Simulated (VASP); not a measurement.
Here is a VASP 6.6.1 calculation.

The input INCAR:

```
SYSTEM = InAg4Cl3
PREC = Accurate
ENCUT = 500
EDIFF = 1E-6
ISMEAR = 0
SIGMA = 0.2
LREAL = .FALSE.
LASPH = .TRUE.
NELM = 120
ALGO = Normal
ISIF = 2
LWAVE = .FALSE.
LCHARG = .FALSE.
GGA = PE
NBANDS = 49
GGA_COMPAT = .FALSE.
```

Contents of KPOINTS:

```
regular mesh
0
G
  3 3 3
  0 0 0
```

POSCAR

```
InAg4Cl3
1.0
   -3.7147397323      3.7147397323      3.2035710900
    3.7147397323     -3.7147397323      3.2035710900
    3.7147397323      3.7147397323     -3.2035710900
In Ag Cl
1 4 3
Direct
    0.0000000000      0.0000000000      0.0000000000
    0.9671749630      0.4671749630      0.9343499259
    0.5328250370      0.0328250370      0.0656500741
    0.0328250370      0.9671749630      0.5000000000
    0.4671749630      0.5328250370      0.5000000000
    0.5000000000      0.0000000000      0.5000000000
    0.0000000000      0.5000000000      0.5000000000
    0.5000000000      0.5000000000      0.0000000000
```

Potentials or basis: VASP PAW PBE potentials, release 64 (In_d, Ag, Cl).

The run is started by

```console
$ cat potpaw_PBE.64/In_d/POTCAR potpaw_PBE.64/Ag/POTCAR potpaw_PBE.64/Cl/POTCAR > POTCAR
$ mpirun -np 1 vasp_std > vasp.out
```

(1) What does it give for the pressure?

(2) Estimate the largest force.

(3) What does it give for the band gap on the k mesh?

Results:

(1) -0.2 GPa.

(2) 0.036 eV/Å.

(3) zero (bands 39 and 40 overlap by 0.42 eV).

Caveat: the k points lie up to 0.43 Å⁻¹ apart; spin-orbit coupling is left out, which moves the levels of the heavy elements.

The PBE single point behind this (8 atoms in its input) took 50 s of wall time on one MPI rank of Intel Xeon (Emerald Rapids). The host was shared, so the time is rough.
